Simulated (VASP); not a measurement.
A run of VASP 6.6.1 is set up as follows.

Contents of INCAR:

```
SYSTEM = Si16C16O
PREC = Accurate ; ENCUT = 520
EDIFF = 1E-6 ; ISMEAR = -1
SIGMA = 0.01 ; LREAL = Auto
LASPH = .True. ; NELM = 120
ALGO = Normal ; ISIF = 2
LWAVE = .False. ; LCHARG = .False.
NELECT = 136.0 ; NBANDS = 89
GGA_COMPAT = .False.
```

KPOINTS

```
Automatic mesh
0
Gamma
  1 1 1
  0.25 0.25 0.25
```

POSCAR

```
Si16C16O
1.0
   -4.3797050000      4.3797050000     -4.3797050000
    4.3797050000      4.3797050000      4.3797050000
    4.3797050000     -4.3797050000     -4.3797050000
Si C O
16 16 1
Direct
   -0.0002981000     -0.0043162100      0.7465843100
   -0.0002993600      0.2466190700      0.4956497600
   -0.0002981400      0.4998166000      0.2398226100
   -0.0002986400      0.7398650900     -0.0002173300
    0.2506359300      0.0039475900      0.5039168100
    0.2529009900      0.2488830800      0.2529831300
    0.2397484800      0.4998161400     -0.0002179300
    0.2528988800      0.7530125700      0.7488491400
    0.5038325600      0.0039489100      0.2507186100
    0.4955686200      0.2466176400     -0.0002160800
    0.4955692200      0.4998134500      0.7465823500
    0.5038345000      0.7507513000      0.5039163500
    0.7465020400     -0.0043183700     -0.0002168000
    0.7596607900      0.2597749200      0.7597423200
    0.7465058400      0.4998169900      0.4956503700
    0.7487679500      0.7530149400      0.2529823000
   -0.0002981600     -0.0003779400     -0.0002166400
   -0.0002990900      0.2337338200      0.7336994500
   -0.0002975100      0.4998165300      0.4995850500
   -0.0002981800      0.7659006700      0.2658650900
    0.2497015700     -0.0001839100      0.7497846200
    0.2497014100      0.2498146000      0.4997827900
    0.2657866300      0.4998166800      0.2658623100
    0.2657827200      0.7658973200     -0.0002155800
    0.4998978300      0.0000125400      0.4999802100
    0.4997013500      0.2498163800      0.2497834000
    0.4995078600      0.4998168100     -0.0002177500
    0.4997021900      0.7498146900      0.7497831700
    0.7496997100     -0.0001845100      0.2497828900
    0.7336172000      0.2337312500     -0.0002155900
    0.7336212000      0.4998157500      0.7336990300
    0.7497013500      0.7498167100      0.4997824000
   -0.0002992000      0.4998170800     -0.0002166400
```

Potentials or basis: VASP PAW LDA potentials, release 64 (Si, C, O).

Run with:

```console
$ cat potpaw_LDA.64/Si/POTCAR potpaw_LDA.64/C/POTCAR potpaw_LDA.64/O/POTCAR > POTCAR
$ mpirun -np 1 vasp_std > vasp.out
```

Predict the largest force.

0.147 eV/Å.

Forces in eV/Å, atoms in the order of the input:
```
Si   0.006  0.015  0.015
Si   0.006 -0.015 -0.015
Si  -0.085  0.085  0.085
Si  -0.085 -0.085 -0.085
Si  -0.006 -0.015  0.015
Si   0.015  0.015  0.006
Si   0.085 -0.085  0.085
Si   0.015 -0.006 -0.015
Si  -0.015 -0.006  0.015
Si  -0.015  0.006 -0.015
Si  -0.015  0.015 -0.006
Si  -0.015 -0.015  0.006
Si   0.015  0.006  0.015
Si   0.085  0.085 -0.085
Si   0.015 -0.015 -0.006
Si  -0.006  0.015 -0.015
C    0.007  0.007  0.007
C    0.012  0.000  0.000
C    0.007 -0.007 -0.007
C   -0.012  0.000  0.000
C    0.000  0.000  0.000
C    0.000  0.000  0.000
C    0.000  0.000  0.012
C    0.000 -0.012  0.000
C   -0.007 -0.007  0.007
C    0.000  0.000  0.000
C   -0.007  0.007 -0.007
C    0.000  0.000  0.000
C    0.000  0.000  0.000
C    0.000  0.012  0.000
C    0.000  0.000 -0.012
C    0.000  0.000  0.000
O    0.000  0.000  0.000
```

Caveat: the k points lie up to 1.01 Å⁻¹ apart, too coarse for converged energies, forces and pressures; the cell carries a net charge on a neutralising background, which shifts energy and pressure.

The LDA single point behind this (33 atoms in its input) took 53 s of wall time on one MPI rank of Intel Xeon (Emerald Rapids). The host was shared, so the time is rough.
